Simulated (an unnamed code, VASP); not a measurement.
# Two plane-wave programs on BaTiO3

```
Ba Ti O
1.0
    -3.98815   -3.97808    0.00000
    -3.96802    3.97808    0.00000
    -0.01006   -0.01004   -3.97806
Ba Ti O
2 2 6
Direct
  0.00000 0.00000 0.00000
  0.50000 0.50000 0.00000
  0.51300 0.00000 0.51300
  0.01300 0.50000 0.51300
  0.99080 0.50000 0.98110
  0.49080 0.00000 0.98110
  0.73595 0.24515 0.49080
  0.23595 0.74515 0.49080
  0.73595 0.75485 0.49080
  0.23595 0.25485 0.49080
```

Alike in both runs: task single point; functional r2SCAN; k mesh 5 × 5 × 6; no spin polarisation; Hubbard terms Ti d U = 3.25 eV.

|  | VASP | unnamed code |
| --- | --- | --- |
| version | VASP 6.6.1 | unnamed code |
| potentials or method | VASP PAW PBE potentials, release 64 (Ba_sv, Ti_sv, O) | PAW plane waves |
| plane-wave cutoff (eV) | 520 | 500 |
| occupations | fermi-dirac, width 0.1 eV | fermi-dirac |
| valence electrons in the cell | 80 | 80 |

```tsv
	VASP	unnamed code	unnamed code less VASP
pressure (GPa)	10.7	6.7	-3.96
rms of the force components (eV/Å)	0.482	0.230	-0.2521
```

VASP's potentials were made for PBE, not for r2SCAN. The programs project onto different local orbitals, so the same U acts differently, and such runs can settle in different states. The unnamed code's warnings: structure snapped to symmetry.

Spin-orbit coupling is off throughout.
